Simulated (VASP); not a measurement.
Wanted: the native input for a VASP 6.6.1 run.

```yaml
Task: relaxation of cell and atoms
Functional: PBE
Potentials_or_basis: VASP PAW PBE potentials, release 64 (Ge_d, I)
Cutoff: 600 eV
k_mesh: 16 × 16 × 16
Occupations: gaussian, width 0.1 eV
Spin: no spin polarisation
Dipole_correction: no
Further_INCAR_settings: ALGO = Normal; EDIFF = 1e-06; IBRION = 2; EDIFFG = -0.01; NSW = 100; ISIF = 3
```

The structure of GeI lies in POSCAR:

```
GeI
1.0
    0.0000000000      3.1274409165      3.1274409165
    3.1274409165      0.0000000000      3.1274409165
    3.1274409165      3.1274409165      0.0000000000
Ge I
1 1
Direct
    0.0000000000      0.0000000000      0.0000000000
    0.5000000000      0.5000000000      0.5000000000
```

One way to write it, as run:

INCAR

```
ALGO = Normal
EDIFF = 1E-6
EDIFFG = -0.01
ENCUT = 600
GGA = PE
IBRION = 2
ISIF = 3
ISMEAR = 0
LASPH = T
LCHARG = F
LREAL = F
LWAVE = F
NELM = 100
NSW = 100
PREC = Accurate
SIGMA = 0.1
```

KPOINTS

```
k-points
0
Gamma
  16 16 16
```

Potentials or basis: VASP PAW PBE potentials, release 64 (Ge_d, I).

Run with:

```console
$ cat potpaw_PBE.64/Ge_d/POTCAR potpaw_PBE.64/I/POTCAR > POTCAR
$ mpirun -np 1 vasp_std > vasp.out
```

Results of the run:

```yaml
Relaxed_volume: 31.27 Å³/atom
Relaxed_cell: a = 4.456 Å, b = 4.456 Å, c = 4.456 Å, α = 60.00°, β = 60.00°, γ = 60.00°
Space_group_after_relaxing_to_0.1_Å: Fm-3m (No. 225)
Energy_gained_by_relaxing: 1.9 meV/atom
Ionic_steps: 2
Pressure_after_relaxing: 0.0 GPa
Band_gap_on_the_k_mesh: zero (an odd number of electrons rules out a gap without spin polarisation)
```

Caveat: spin-orbit coupling is left out, which moves the levels of the heavy elements; an odd number of electrons without spin polarisation forces a metal; a magnetic or distorted state may lie lower.

Run time: 3 min on 1 thread of Intel Xeon 8259CL (shared host), peak memory 0.34 GiB.
